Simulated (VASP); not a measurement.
# K16H (a cell with a defect) in VASP: single point with PBEsol

Aim: the single point of K16H (a cell with a defect) with PBEsol.

Program: VASP 6.6.1. These are calculated values, not measurements. Logs are shortened: lines on timing, memory, paths and dates and some standing lists are left out, and cuts for length are marked.

### 1 The cell of the first run

The cell holds a defect, 17 atoms: a = 10.460 Å, b = 10.460 Å, c = 10.460 Å, α = 90.00°, β = 90.00°, γ = 90.00°.

### 2 Single point, PBEsol

Contents of INCAR:

```
SYSTEM = K16H
PREC = Accurate
ENCUT = 400
EDIFF = 1E-6
ISMEAR = -1
SIGMA = 0.1
LREAL = .FALSE.
LASPH = .TRUE.
NELM = 120
ALGO = Normal
ISIF = 2
LWAVE = .FALSE.
LCHARG = .FALSE.
GGA = PS
NBANDS = 86
GGA_COMPAT = .FALSE.
```

Contents of KPOINTS:

```
regular mesh
0
G
  2 2 2
  0 0 0
```

Contents of POSCAR:

```
K16H
1.0
   10.4600000000      0.0000000000      0.0000000000
    0.0000000000     10.4600000000      0.0000000000
    0.0000000000      0.0000000000     10.4600000000
K H
16 1
Direct
    0.0285402486     -0.0316439771     -0.0000177820
    0.4677039197     -0.0095294455      0.0001817400
    0.0231108987      0.5500931166      0.0000107075
    0.0023555449     -0.0049416826      0.5001851816
    0.2373217017      0.2614253346      0.2471156788
    0.5032900574      0.4966239962      0.0002470363
    0.4912837476      0.0162307839      0.5000464627
    0.7618464627      0.2414137667      0.2326062141
   -0.0153333652      0.5089610899      0.5000947419
    0.2560227533      0.7453733270      0.2467743786
    0.2374798279      0.2614743786      0.7530572658
    0.5080194073      0.4886869025      0.4999437859
    0.7346500956      0.7611293499      0.2486937859
    0.7617173040      0.2414903442      0.7675931166
    0.2561751434      0.7451851816      0.7532193117
    0.7345528681      0.7610302103      0.7515260038
    0.1852335564      0.7652916826      0.0001682600
```

Potentials or basis: VASP PAW PBE potentials, release 64 (K_sv, H).

Launch:

```sh
cat potpaw_PBE.64/K_sv/POTCAR potpaw_PBE.64/H/POTCAR > POTCAR
mpirun -np 1 vasp_std > vasp.out
```

OUTCAR:

```text
SYSTEM = K16H
   PREC = Accurate
   ENCUT = 400
   EDIFF = 1E-6
   ISMEAR = -1
   LREAL = .FALSE.
   LASPH = .TRUE.
   NELM = 120
   ISIF = 2
   GGA = PS

 ion  position               nearest neighbor table
   1  0.029  0.968  1.000-
   2  0.468  0.990  0.000-
   3  0.023  0.550  0.000-
   4  0.002  0.995  0.500-
   5  0.237  0.261  0.247-
   6  0.503  0.497  0.000-
[... 9 lines left out ...]
  16  0.735  0.761  0.752-
  17  0.185  0.765  0.000-

  LATTYP: Found a simple cubic cell.
 ALAT       =    10.4600000000

  Lattice vectors:

 A1 = (  10.4600000000,   0.0000000000,   0.0000000000)
 A2 = (   0.0000000000,  10.4600000000,   0.0000000000)
 A3 = (   0.0000000000,   0.0000000000,  10.4600000000)

Analysis of symmetry for initial positions (statically):
=====================================================================
 Subroutine PRICEL returns:
 Original cell was already a primitive cell.

 Routine SETGRP: Setting up the symmetry group for a
 simple cubic supercell.

 Subroutine GETGRP returns: Found  1 space group operations
 (whereof  1 operations were pure point group operations)
 out of a pool of 48 trial point group operations.

The static configuration has the point symmetry C_1 .

Analysis of symmetry for dynamics (positions and initial velocities):
=====================================================================
 Subroutine PRICEL returns:
 Original cell was already a primitive cell.

 Routine SETGRP: Setting up the symmetry group for a
 simple cubic supercell.

 Subroutine GETGRP returns: Found  1 space group operations
 (whereof  1 operations were pure point group operations)
 out of a pool of 48 trial point group operations.

The dynamic configuration has the point symmetry C_1 .

 Subroutine INISYM returns: Found  1 space group operations
 (whereof  1 operations are pure point group operations),
 and found     1 'primitive' translations

----------------------------------------------------------------------------------------

                                     Primitive cell

  volume of cell :    1144.4453

  direct lattice vectors                    reciprocal lattice vectors
    10.460000000  0.000000000  0.000000000     0.095602294  0.000000000  0.000000000
     0.000000000 10.460000000  0.000000000     0.000000000  0.095602294  0.000000000
     0.000000000  0.000000000 10.460000000     0.000000000  0.000000000  0.095602294

  length of vectors
    10.460000000 10.460000000 10.460000000     0.095602294  0.095602294  0.095602294

  position of ions in fractional coordinates (direct lattice)
     0.028540249  0.968356023  0.999982218
     0.467703920  0.990470555  0.000181740
     0.023110899  0.550093117  0.000010708
     0.002355545  0.995058317  0.500185182
     0.237321702  0.261425335  0.247115679
     0.503290057  0.496623996  0.000247036
[... 9 lines left out ...]
     0.734552868  0.761030210  0.751526004
     0.185233556  0.765291683  0.000168260

  ion indices of the primitive-cell ions
   primitive index   ion index
                 1           1
                 2           2
                 3           3
                 4           4
                 5           5
                 6           6
[... 9 lines left out ...]
                16          16
                17          17

----------------------------------------------------------------------------------------

 KPOINTS: regular mesh

Automatic generation of k-mesh.
 Grid dimensions read from file:
 generate k-points for:    2    2    2

 Generating k-lattice:

  Cartesian coordinates                     Fractional coordinates (reciprocal lattice)
     0.047801147  0.000000000  0.000000000     0.500000000  0.000000000  0.000000000
     0.000000000  0.047801147  0.000000000     0.000000000  0.500000000  0.000000000
     0.000000000  0.000000000  0.047801147     0.000000000  0.000000000  0.500000000

  Length of vectors
     0.047801147  0.047801147  0.047801147

  Shift w.r.t. Gamma in fractional coordinates (k-lattice)
     0.000000000  0.000000000  0.000000000

 Subroutine IBZKPT returns following result:
 ===========================================

 Found      8 irreducible k-points:

 Following reciprocal coordinates:
            Coordinates               Weight
  0.000000  0.000000  0.000000      1.000000
  0.500000  0.000000  0.000000      1.000000
  0.000000  0.500000  0.000000      1.000000
  0.000000  0.000000  0.500000      1.000000
  0.500000  0.500000  0.000000      1.000000
  0.000000  0.500000  0.500000      1.000000
  0.500000  0.000000  0.500000      1.000000
  0.500000  0.500000  0.500000      1.000000
   k-points           NKPTS =      8   k-points in BZ     NKDIM =      8   number of bands    NBANDS=     86
   number of dos      NEDOS =    301   number of ions     NIONS =     17
   total plane-waves  NPLWV = 343000
   dimension x,y,z NGX =    70 NGY =   70 NGZ =   70
   dimension x,y,z NGXF=   140 NGYF=  140 NGZF=  140
   ions per type =              16   1
   NGX,Y,Z   is equivalent  to a cutoff of  11.13, 11.13, 11.13 a.u.
   NGXF,Y,Z  is equivalent  to a cutoff of  22.25, 22.25, 22.25 a.u.
 SYSTEM =  K16H
   PREC   = accura    normal or accurate (medium, high low for compatibility)
   ISTART =      0    job   : 0-new  1-cont  2-samecut
   ICHARG =      2    charge: 1-file 2-atom 10-const
   ISPIN  =      1    spin polarized calculation?
   LNONCOLLINEAR =      F non collinear calculations
   LSORBIT =      F    spin-orbit coupling
   LASPH  =      T    aspherical Exc in radial PAW
   ENCUT  =  400.0 eV  29.40 Ry    5.42 a.u.  17.06 17.06 17.06*2*pi/ulx,y,z
   NELM   =    120;   NELMIN=  2; NELMDL= -5     # of ELM steps
   EDIFF  = 0.1E-05   stopping-criterion for ELM
   LREAL  =      F    real-space projection
   EDIFFG = 0.1E-04   stopping-criterion for IOM
   NSW    =      0    number of steps for IOM
   IBRION =     -1    ionic relax: 0-MD 1-quasi-New 2-CG
   NFREE  =      0    steps in history (QN), initial steepest desc. (CG)
   ISIF   =      2    stress and relaxation
   ISYM   =      2    0-nonsym 1-usesym 2-fastsym
   POTIM  = 0.5000    time-step for ionic-motion
   TEBEG  =    0.0;   TEEND  =   0.0 temperature during run
   PSTRESS=    0.0 pullay stress
   NELECT =     145.0000    total number of electrons
   NUPDOWN=      -1.0000    fix difference up-down
   EMIN   =  10.00;   EMAX   =-10.00  energy-range for DOS
   EFERMI =   0.00;   METHOD = LEGACY
   ISMEAR =    -1;   SIGMA  =   0.10  broadening in eV -4-tet -1-fermi 0-gaus
   EFERMI_NEDOS =   21; number of points for ismear=-14 and -15
   IALGO  =     38    algorithm
   IMIX   =      4    mixing-type and parameters
     AMIX     =   0.40;   BMIX     =  1.00
     AMIX_MAG =   1.60;   BMIX_MAG =  1.00
  volume/ion in A,a.u.               =      67.32       454.30
  Fermi-wavevector in a.u.,A,eV,Ry     =   0.822241  1.553810  9.198631  0.676080
  Thomas-Fermi vector in A             =   1.933541
   LORBIT       =      0    0 simple, 1 ext, 2 COOP (PROOUT), +10 PAW based schemes
   GGA     = PS    functional components
   LHFCALC =     F    Hartree Fock is set to
   AEXX    =    0.0000 exact exchange contribution
   IVDW    =     0    specifies the selected vdW correction
   LEPSILON=     F    determine dielectric tensor
   LRPA    =     F    only Hartree local field effects (RPA)
 non-spin polarized calculation
  energy-cutoff  :      400.00
  volume of cell :     1144.45
 maximum number of plane-waves:     20840
 NGX is ok and might be reduce to    70
   NGX = 35   NGY = 35   NGZ = 35

 number of electron     145.0000004 magnetization

 Free energy of the ion-electron system (eV)
  ---------------------------------------------------
  ext. energy  EPLUGINS =         0.00000000
  ---------------------------------------------------
  free energy    TOTEN  =       -21.44567498 eV

  energy without entropy =      -20.93086264  energy(sigma->0) =      -21.18826881

 E-fermi :  -0.1911     XC(G=0):  -5.7722

 val. band max:       -0.3794565339   @ k =   0.5000   0.5000   0.5000
 cond. band min:      -0.1643265774   @ k =   0.5000   0.0000   0.5000
 fundamental gap:      0.2151299564
 Fermi energy:        -0.1911421546

 k-point     1 :       0.0000    0.0000    0.0000
  band No.  band energies     occupation
      1     -32.1401      2.00000
      2     -32.1323      2.00000
      3     -32.1261      2.00000
      4     -32.1257      2.00000
      5     -32.0889      2.00000
      6     -32.0878      2.00000
[... 76 lines left out ...]
     83       0.6082      0.00067
     84       1.0496      0.00001

 k-point     2 :       0.5000    0.0000    0.0000
  band No.  band energies     occupation
      1     -32.1401      2.00000
      2     -32.1323      2.00000
      3     -32.1261      2.00000
      4     -32.1257      2.00000
      5     -32.0888      2.00000
      6     -32.0880      2.00000
[... 76 lines left out ...]
     83       0.8000      0.00010
     84       0.8023      0.00010

 k-point     3 :       0.0000    0.5000    0.0000
  band No.  band energies     occupation
      1     -32.1401      2.00000
      2     -32.1323      2.00000
      3     -32.1261      2.00000
      4     -32.1257      2.00000
      5     -32.0888      2.00000
      6     -32.0878      2.00000
[... 76 lines left out ...]
     83       0.8014      0.00010
     84       0.8058      0.00009

 k-point     4 :       0.0000    0.0000    0.5000
  band No.  band energies     occupation
      1     -32.1401      2.00000
      2     -32.1323      2.00000
      3     -32.1260      2.00000
      4     -32.1258      2.00000
      5     -32.0889      2.00000
      6     -32.0878      2.00000
[... 76 lines left out ...]
     83       0.8011      0.00010
     84       0.8012      0.00010

 k-point     5 :       0.5000    0.5000    0.0000
  band No.  band energies     occupation
      1     -32.1401      2.00000
      2     -32.1323      2.00000
      3     -32.1261      2.00000
      4     -32.1257      2.00000
      5     -32.0888      2.00000
      6     -32.0879      2.00000
[... 76 lines left out ...]
     83       1.0849      0.00001
     84       1.1034      0.00000

 k-point     6 :       0.0000    0.5000    0.5000
  band No.  band energies     occupation
      1     -32.1401      2.00000
      2     -32.1323      2.00000
      3     -32.1260      2.00000
      4     -32.1258      2.00000
      5     -32.0888      2.00000
      6     -32.0878      2.00000
[... 76 lines left out ...]
     83       1.0860      0.00001
     84       1.1123      0.00000

 k-point     7 :       0.5000    0.0000    0.5000
  band No.  band energies     occupation
      1     -32.1401      2.00000
      2     -32.1323      2.00000
      3     -32.1260      2.00000
      4     -32.1258      2.00000
      5     -32.0888      2.00000
      6     -32.0880      2.00000
[... 76 lines left out ...]
     83       1.0708      0.00001
     84       1.1124      0.00000

 k-point     8 :       0.5000    0.5000    0.5000
  band No.  band energies     occupation
      1     -32.1401      2.00000
      2     -32.1323      2.00000
      3     -32.1260      2.00000
      4     -32.1258      2.00000
      5     -32.0888      2.00000
      6     -32.0879      2.00000
[... 76 lines left out ...]
     83       1.1810      0.00000
     84       1.1943      0.00000
 [bands above 84 left out]

------------------------ aborting loop because EDIFF is reached ----------------------------------------

  FORCE on cell =-STRESS in cart. coord.  units (eV):
  Direction    XX          YY          ZZ          XY          YZ          ZX
  --------------------------------------------------------------------------------------
  -------------------------------------------------------------------------------------
  Total       -0.4722652     -0.5408276     -0.6312358     -0.2390700     -0.0009469      0.0010315
  in kB       -0.6611522     -0.7571369     -0.8837046     -0.3346884     -0.0013256      0.0014441
  external PRESSURE =      -0.7673313 kB  Pullay stress =       0.0000000 kB

 VOLUME and BASIS-vectors are now :
 -----------------------------------------------------------------------------
  energy-cutoff  :      400.00
  volume of cell :     1144.45
      direct lattice vectors                 reciprocal lattice vectors
    10.460000000  0.000000000  0.000000000     0.095602294  0.000000000  0.000000000
     0.000000000 10.460000000  0.000000000     0.000000000  0.095602294  0.000000000
     0.000000000  0.000000000 10.460000000     0.000000000  0.000000000  0.095602294

 POSITION                                       TOTAL-FORCE (eV/Angst)
 -----------------------------------------------------------------------------------
      0.29853     10.12900     10.45981        -0.006193     -0.003893     -0.000083
      4.89218     10.36032      0.00190         0.028213      0.022041     -0.000486
      0.24174      5.75397      0.00011        -0.004260     -0.002548      0.000271
      0.02464     10.40831      5.23194        -0.001051      0.000401     -0.000007
      2.48238      2.73451      2.58483         0.002249     -0.003398     -0.000465
      5.26441      5.19469      0.00258        -0.000282      0.001309     -0.000236
[... 9 lines left out ...]
      7.68342      7.96038      7.86096        -0.000566     -0.002671     -0.002431
      1.93754      8.00495      0.00176        -0.023754     -0.021665     -0.002292
 -----------------------------------------------------------------------------------
    total drift:                               -0.000811      0.000211      0.000069

  FREE ENERGIE OF THE ION-ELECTRON SYSTEM (eV)
  ---------------------------------------------------
  free  energy   TOTEN  =       -21.4456749822 eV

  energy  without entropy=      -20.9308626404  energy(sigma->0) =      -21.18826881
```

Wall time 12 min (1 thread of Intel Xeon Platinum 8375C at 2.90GHz (Ice Lake), shared host); peak memory 0.89 GiB.

What came out:

```
Free energy   : -21.4457 eV
Pressure      : -0.1 GPa
Largest force : 0.036 eV/Å
```

Forces in eV/Å, atoms in the order of the input:
```
K   -0.006 -0.004  0.000
K    0.028  0.022  0.000
K   -0.004 -0.003  0.000
K   -0.001  0.000  0.000
K    0.002 -0.003  0.000
K    0.000  0.001  0.000
K    0.002  0.001  0.000
K    0.004  0.006  0.004
K    0.006  0.001  0.000
K   -0.004  0.001 -0.008
K    0.002 -0.003  0.000
K   -0.004  0.000  0.000
K    0.000 -0.003  0.002
K    0.004  0.006 -0.004
K   -0.004  0.002  0.011
K   -0.001 -0.003 -0.002
H   -0.024 -0.022 -0.002
```

Caveat: the PAW data sets were made with another functional, which shifts forces and pressure a little.
